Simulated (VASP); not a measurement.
# KYSe2: single point with PBE

KYSe2:

```xyz
16
Lattice="8.6471 0.0000 0.0000 0.0000 8.6471 0.0000 0.0000 0.0000 5.8734" Properties=species:S:1:pos:R:3 pbc="T T T"
K    -0.0609   -0.0426   -0.0416
K    -0.0213    4.2071   -0.2572
K     4.4515   -0.0433    0.0369
K     4.2891    4.4084    0.1034
Se   -0.0162    0.1376    2.9888
Se    2.2901    2.1696   -0.0928
Se    0.0879    4.3853    3.0151
Se    2.0832    6.4461   -0.0435
Se    4.3134    0.0194    3.0948
Se    6.4717    2.1267    0.0408
Se    4.3288    4.3276    3.0786
Se    6.4489    6.4966   -0.0050
Y     2.1048    2.2197    2.7352
Y     2.1318    6.5490    2.9869
Y     6.3785    2.0925    2.8292
Y     6.6596    6.2243    2.9838
```

* Program: VASP 6.6.1
* Task: single point
* Functional: PBE
* Potentials or basis: VASP PAW PBE potentials, release 64 (K_sv, Se, Y_sv)
* Cutoff: 520 eV
* k mesh: 2 × 2 × 2
* Occupations: fermi-dirac, width 0.19 eV
* Spin: no spin polarisation

| Quantity | Value |
| --- | --- |
| Pressure | 1.7 GPa |
| Largest force | 2.592 eV/Å |
| Band gap on the k mesh | 0.39 eV |

Forces in eV/Å, atoms in the order of the input:
```
K    0.290  0.193  0.554
K    0.015 -0.038  2.592
K   -0.642 -0.051  0.644
K    0.132 -0.180  0.083
Se   0.143 -0.242 -0.654
Se  -0.317 -0.178  0.320
Se   0.039 -0.091 -2.442
Se   0.057  0.163  0.110
Se  -0.187  0.098 -1.001
Se   0.037  0.370  0.131
Se   0.184  0.011 -0.470
Se   0.455 -0.420  0.018
Y    0.266 -0.326  0.137
Y    0.383  0.334 -0.004
Y   -0.218 -0.239  0.092
Y   -0.637  0.597 -0.111
```

Stress tensor (GPa, compression positive):
```
 0.88 -0.17 -0.01
-0.17  0.95 -0.22
-0.01 -0.22  3.18
```

Levels at points of the mesh, in eV from the valence-band top:
```csv
k point,band 62,band 63,band 64,band 65,band 66,band 67
"(0.00, 0.00, 0.00)",-0.42,-0.01,0.00,0.39,1.06,1.08
"(0.50, 0.00, 0.00)",-0.62,-0.40,-0.26,1.23,1.49,1.51
"(0.00, 0.50, 0.00)",-0.62,-0.34,-0.30,1.24,1.54,1.55
"(0.50, 0.50, 0.00)",-0.45,-0.37,-0.36,1.42,1.50,1.60
"(0.00, 0.00, 0.50)",-0.80,-0.42,-0.42,0.44,1.95,2.16
"(0.50, 0.00, 0.50)",-0.72,-0.64,-0.58,1.22,1.49,2.76
"(0.00, 0.50, 0.50)",-0.70,-0.63,-0.59,1.23,1.54,2.74
"(0.50, 0.50, 0.50)",-0.78,-0.73,-0.71,1.93,2.09,2.29
```

Run time: 4.3 min on 1 thread of AMD EPYC 9R45 96-Core Processor (Zen 5) (shared host), peak memory 0.53 GiB.

Caveat: the k points lie up to 0.53 Å⁻¹ apart; the atoms stand as in a frame of molecular dynamics; semilocal functionals underestimate gaps, and a narrow one can read as zero; forces of over 1 eV/Å act on the atoms, so gaps and moduli don't describe the material at rest. A k mesh can miss the band edges.
